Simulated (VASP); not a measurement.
Here is a VASP 6.6.1 calculation.

INCAR

```
SYSTEM = Si2Sn
ALGO = Normal
EDIFF = 1E-6
ENCUT = 500
GGA = PE
GGA_COMPAT = .FALSE.
ISIF = 2
ISMEAR = 1
LASPH = .TRUE.
LCHARG = .FALSE.
LREAL = .FALSE.
LWAVE = .FALSE.
NBANDS = 31
NELM = 120
PREC = Accurate
SIGMA = 0.5
```

File KPOINTS:

```
k-points
0
G
  6 6 2
  0 0 0
```

POSCAR

```
Si2Sn
1.0
    4.1203575851      0.0000000000      0.0000000000
   -2.0601787926      3.5683343414      0.0000000000
    0.0000000000      0.0000000000     10.0845230503
Si Sn
4 2
Direct
    0.6666666667      0.3333333333      0.5349450954
    0.3333333333      0.6666666667      0.2321865222
    0.3333333333      0.6666666667      0.4650549046
    0.6666666667      0.3333333333      0.7678134778
    0.0000000000      0.0000000000      0.8600596211
    0.0000000000      0.0000000000      0.1399403789
```

Potentials or basis: VASP PAW PBE potentials, release 64 (Si, Sn_d).

The run is started by

```sh
$ cat potpaw_PBE.64/Si/POTCAR potpaw_PBE.64/Sn_d/POTCAR > POTCAR
$ mpirun -np 1 vasp_std > vasp.out
```

(1) What does it give for the largest force?

(2) Estimate the pressure.

(3) Estimate the band gap on the k mesh.

## Answers

(1) 0.087 eV/Å.

(2) 1.4 GPa.

(3) 0.09 eV.

Caveat: spin-orbit coupling is left out, which moves the levels of the heavy elements.

Run time: the PBE single point behind this (6 atoms in its input) needed 53 s of wall time on one MPI rank of Intel Xeon 8481C. The host was shared with other jobs, which can slow a run.
